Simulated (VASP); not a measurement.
Input of a VASP 6.6.1 run:

File INCAR:

```
PREC = Accurate ; ENCUT = 400
EDIFF = 1E-6 ; ISMEAR = 0
SIGMA = 0.01 ; LREAL = F
LASPH = T ; NELM = 120
ALGO = Normal ; ISIF = 2
LWAVE = F ; LCHARG = F
LDIPOL = T ; IDIPOL = 3
DIPOL = 0.5 0.5 0.500 ; GGA = PE
IVDW = 12 ; NBANDS = 16
GGA_COMPAT = F ; NELMDL = -8
```

Contents of KPOINTS:

```
regular mesh
0
Gamma
  9 9 1
```

The input POSCAR:

```
InAs
1.0
    4.3349661218      0.0000000000      0.0000000000
   -2.1674830609      3.7541907860      0.0000000000
    0.0000000000      0.0000000000     28.0000000000
In As
1 1
Direct
    0.3333333333      0.6666666667      0.5119596444
    0.6666666667      0.3333333333      0.4880403556
```

Potentials or basis: VASP PAW PBE potentials, release 64 (In_d, As).

Command:

```console
$ cat potpaw_PBE.64/In_d/POTCAR potpaw_PBE.64/As/POTCAR > POTCAR
$ mpirun -np 1 vasp_std > vasp.out
```

Task: What does it give for the largest force?

Result: 0.003 eV/Å.

Task: What does it give for the dispersion energy per atom?

Result: -0.133 eV.

Forces on the atoms (eV/Å):
```
In   0.000  0.000  0.003
As   0.000  0.000 -0.003
```

The PBE+D3(BJ) single point behind this (2 atoms in its input) took 1.8 min of wall time on one MPI rank of Intel Xeon 8481C. The host was shared with other jobs, which can slow a run.
